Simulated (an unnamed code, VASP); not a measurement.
**One calculation of Si, two programs**

```
Si
1.0
    -1.63566   -1.63566    1.30481
    -1.63566    1.63566    1.30481
    -3.27133    0.00000   -2.60962
Si
2
Direct
  0.45390 0.45390 0.49399
  0.04610 0.04610 0.00601
```

Change from the starting cell: mode 4 (76.0 1/cm) frozen in, largest displacement -0.200 Å.

Alike in both runs: task single point; functional LDA; k mesh 24 × 24 × 14; occupations gaussian, width 0.15 eV; no spin polarisation.

```csv
,VASP,unnamed code
version,VASP 6.6.1,unnamed code
potentials or method,"VASP PAW LDA potentials, release 64 (Si)","scalar-relativistic, plane waves, PAW"
plane-wave cutoff (eV),520,420
valence electrons in the cell,8,8
```

VASP gave:

| Property | Result |
| --- | --- |
| gap on the k mesh at the Fermi level (eV) | none |
| pressure (GPa) | 1.4 |
| traceless stress, the component that is largest in VASP (GPa) | 1.99 |
| rms of the force components (eV/Å) | 0.096 |

Q: Which values does the unnamed code return?

A: gap on the k mesh at the Fermi level (eV): none; pressure (GPa): 1.4; traceless stress, the component that is largest in VASP (GPa): 2.01; rms of the force components (eV/Å): 0.097.

LDA's correlation is that of Perdew and Zunger in VASP and of Perdew and Wang (1992) in the unnamed code. Atom by atom the forces differ by 0.002 eV/Å (rms over components). A gap of «none» marks a metal or a gap that the smearing closes.

Run times:

|  | VASP | unnamed code |
| --- | --- | --- |
| wall time | not given | 12 s |
| run on | 1 core | 2 threads |
| processor | Intel Xeon 6975P-C | Arm Neoverse V2 |
| launch command | `mpirun -np 1 vasp_std > vasp.out` | `dft run input.yaml --threads 2 --pin off --max-ram 5120MiB --backend cpu --events-out ev --progress --plain --runs-dir out` |

Each time is that of a single run on a shared host, so it is rough. A time includes anything else that the run computed. The unnamed code was a development build. These times show the scale of the cost.
